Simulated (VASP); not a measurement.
A run of VASP 6.6.1 is set up as follows.

The input INCAR:

```
SYSTEM = TaS2
PREC = Accurate
ENCUT = 400
EDIFF = 1E-6
ISMEAR = 0
SIGMA = 0.1
LREAL = .False.
LASPH = .True.
NELM = 120
ALGO = Normal
ISIF = 2
LWAVE = .False.
LCHARG = .False.
LDIPOL = .True.
IDIPOL = 3
DIPOL = 0.5 0.5 0.500
GGA = PE
IVDW = 12
NBANDS = 18
GGA_COMPAT = .False.
NELMDL = -8
```

File KPOINTS:

```
Automatic mesh
0
Gamma
  15 15 1
  0 0 0
```

POSCAR

```
TaS2
1.0
    3.3440000000      0.0000000000      0.0000000000
   -1.6720000000      2.8959889503      0.0000000000
    0.0000000000      0.0000000000     32.0000000000
Ta S
1 2
Direct
    0.0000000000      0.0000000000      0.5000000000
    0.3333333333      0.6666666667      0.5469375000
    0.6666666667      0.3333333333      0.4530625000
```

Potentials or basis: VASP PAW PBE potentials, release 64 (Ta_pv, S).

Launch:

```sh
$ cat potpaw_PBE.64/Ta_pv/POTCAR potpaw_PBE.64/S/POTCAR > POTCAR
$ mpirun -np 1 vasp_std > vasp.out
```

**Question.** Predict the largest force.

**Answer.** 0.674 eV/Å.

**Question.** What does it give for the band gap on the k mesh?

**Answer.** Zero (an odd number of electrons rules out a gap without spin polarisation).

Forces on the atoms (eV/Å):
```
Ta   0.000  0.000  0.000
S    0.000  0.000  0.674
S    0.000  0.000 -0.674
```

Caveat: spin-orbit coupling is left out, which moves the levels of the heavy elements; an odd number of electrons without spin polarisation forces a metal; a magnetic or distorted state may lie lower.

Timing: the PBE+D3(BJ) single point behind this (3 atoms in its input) took 3.3 min on one MPI rank of Intel Xeon 8481C. The host was shared, so the time is rough.
